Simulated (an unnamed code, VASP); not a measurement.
# AlAs in VASP and in the unnamed code

```xyz
2
Lattice="0.0000 2.8304 2.8304 2.8304 0.0000 2.8304 2.8304 2.8304 0.0000" Properties=species:S:1:pos:R:3 pbc="T T T"
As    4.2456    4.2456    4.2456
Al    0.0000    0.0000    0.0000
```

Alike in both runs: task single point; functional PBE; k mesh 8 × 8 × 8; occupations gaussian, width 0.013 eV; no spin polarisation.

|  | VASP | unnamed code |
| --- | --- | --- |
| version | VASP 6.6.1 | unnamed code |
| potentials or method | VASP PAW PBE potentials, release 64 (As, Al) | unnamed-code PAW |
| plane-wave cutoff (eV) | 500 | 420 |
| valence electrons in the cell | 8 | 18 |

The unnamed code gave:

| Quantity | Value |
| --- | --- |
| gap on the k mesh at the Fermi level (eV) | 1.44 |
| least direct gap on the mesh (eV) | 2.05 |
| pressure (GPa) | 2.6 |

**Question.** What did VASP give for the same quantities?

**Answer.** gap on the k mesh at the Fermi level (eV): 1.43; least direct gap on the mesh (eV): 2.06; pressure (GPa): 2.8.

VASP's potentials hold 8 valence electrons a cell and the unnamed code's 18, so a difference there can come from the potentials and not from the codes.

Cost of the runs:

|  | VASP | unnamed code |
| --- | --- | --- |
| wall time | not given | 3.6 s |
| run on | 1 core | 2 threads |
| processor | Intel Xeon Platinum 8259CL (Skylake/Cascade Lake) | Intel Xeon at 2.5 GHz (Skylake/Cascade Lake) |
| launch command | `mpirun -np 1 vasp_std > vasp.out` | `dft run input.yaml --threads 2 --pin off --max-ram 5632MiB --backend cpu --events-out ev --progress --plain --runs-dir out` |

Each time is that of a single run on a shared host, so it is rough. A time includes anything else that the run computed. The unnamed code was a development build.
